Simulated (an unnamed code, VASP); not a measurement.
# One calculation of MgW2Br4O4, two programs

```
CELL_PARAMETERS angstrom
3.85782 0.00000 0.00000
0.00000 8.48089 0.00000
-0.01191 0.00000 7.75524
ATOMIC_POSITIONS crystal
Mg 0.49931 0.50000 0.20440
W 0.00139 0.00000 0.96771
W 0.99853 0.00000 0.46466
Br 0.00348 0.31479 0.98409
Br 0.00348 0.68521 0.98409
Br 0.99703 0.31393 0.44760
Br 0.99703 0.68607 0.44760
O 0.50110 0.00000 0.96567
O 0.99978 0.00000 0.70844
O 0.49880 0.00000 0.46582
O 0.00006 0.00000 0.22249
```

Alike in both runs: task relaxation of cell and atoms; functional PBE; k mesh 4 × 2 × 2; occupations gaussian, width 0.1 eV; no spin polarisation.

```csv
,VASP,unnamed code
version,VASP 6.6.1,unnamed code
potentials or method,"VASP PAW PBE potentials, release 64 (Mg_sv, W_sv, Br, O)","scalar-relativistic, plane waves, PAW"
plane-wave cutoff (eV),840,420
valence electrons in the cell,90,90
```

```csv
,VASP,unnamed code,unnamed code less VASP
"gap on the k mesh at the Fermi level, each at its own relaxed structure (eV)",none,none,-
relaxed volume (Å³/atom),22.14,22.76,+0.620
relaxed length of the cell vector where the two differ most in proportion (Å),8.429,8.593,+0.1645
```

A gap of «none» marks a metal or a gap that the smearing closes.

The k mesh is coarse, so the values compare programs but aren't converged. Spin-orbit coupling is off throughout.

Cost of the runs:

|  | VASP | unnamed code |
| --- | --- | --- |
| wall time | not given | 6.7 min |
| run on | 1 core | 1 thread |
| processor | Intel Xeon 6975P-C (Granite Rapids) | Arm Neoverse V1 |
| launch command | `mpirun -np 1 vasp_std > vasp.out` | `dft run input.yaml --threads 1 --pin off --max-ram 2560MiB --backend cpu --events-out ev --progress --plain --runs-dir out` |

Each run was timed once on a host shared with other jobs, which can slow it. The unnamed code's time covers its whole relaxation, of 24 steps. The unnamed code was a development build. These times show the scale of the cost.
